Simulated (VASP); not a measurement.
# Cu: single point with PBEsol

Crystal: Cu.

```
CELL_PARAMETERS angstrom
2.52059 0.00000 0.00000
-1.26030 2.18290 0.00000
0.00000 0.00000 4.11652
ATOMIC_POSITIONS crystal
Cu 0.33280 0.60775 0.25616
Cu 0.66720 0.39225 0.74384
```

This cell differs from its parent crystal: atom 2 moved 0.30 Å.

| Property | Result |
| --- | --- |
| Program | VASP 6.6.1 |
| Task | single point |
| Functional | PBEsol |
| Potentials or basis | VASP PAW PBE potentials, release 64 (Cu) |
| Cutoff | 520 eV |
| k mesh | 18 × 18 × 8 |
| Occupations | gaussian, width 0.15 eV |
| Spin | no spin polarisation |
| Dipole correction | no |
| Further INCAR settings | ALGO = Fast; EDIFF = 1e-07; NBANDS = 18 |

```yaml
Pressure: 2.3 GPa
Largest_force: 0.659 eV/Å
Band_gap_on_the_k_mesh: zero (bands 11 and 12 overlap by 6.10 eV)
```

Forces on the atoms (eV/Å):
```
Cu  -0.371  0.283 -0.465
Cu   0.371 -0.283  0.465
```

Stress tensor (GPa, compression positive):
```
 4.48 -1.35  0.97
-1.35 -3.05 -0.79
 0.97 -0.79  5.34
```

Levels at points of the mesh, in eV from the Fermi level:
```
           k point  band 8  band 9  band 10  band 11  band 12  band 13  band 14  band 15
(0.00, 0.00, 0.00)   -2.70   -2.17    -2.07    -1.54    -1.12     3.99    21.22    22.22
(0.50, 0.00, 0.00)   -1.81   -1.63    -1.55     0.02     1.66     7.91     8.44    10.87
(0.00, 0.50, 0.00)   -1.62   -1.58    -1.57    -0.56     2.24     6.94     7.45    11.68
(0.50, 0.50, 0.00)   -1.69   -1.68    -1.50     0.61     1.05     8.98     9.54     9.89
(0.00, 0.00, 0.50)   -2.98   -2.15    -2.01    -1.95    -1.94    12.48    13.13    22.48
(0.50, 0.00, 0.50)   -1.80   -1.59    -1.56     0.38     0.51     5.02     5.14    15.99
(0.00, 0.50, 0.50)   -2.15   -1.58    -1.57     1.04     1.22     4.41     4.55    16.27
(0.50, 0.50, 0.50)   -1.59   -1.56    -1.53    -0.05     0.00     5.39     5.43    16.24
```

Run time: 24 min on 1 thread of Intel Xeon 8259CL, with other jobs on the host, peak memory 0.48 GiB.

Caveat: the cell differs from its parent crystal (atom 2 moved 0.30 Å); the stress differs along the axes, from -3 to 5 GPa; the PAW data sets were made with another functional, which shifts forces and pressure a little.
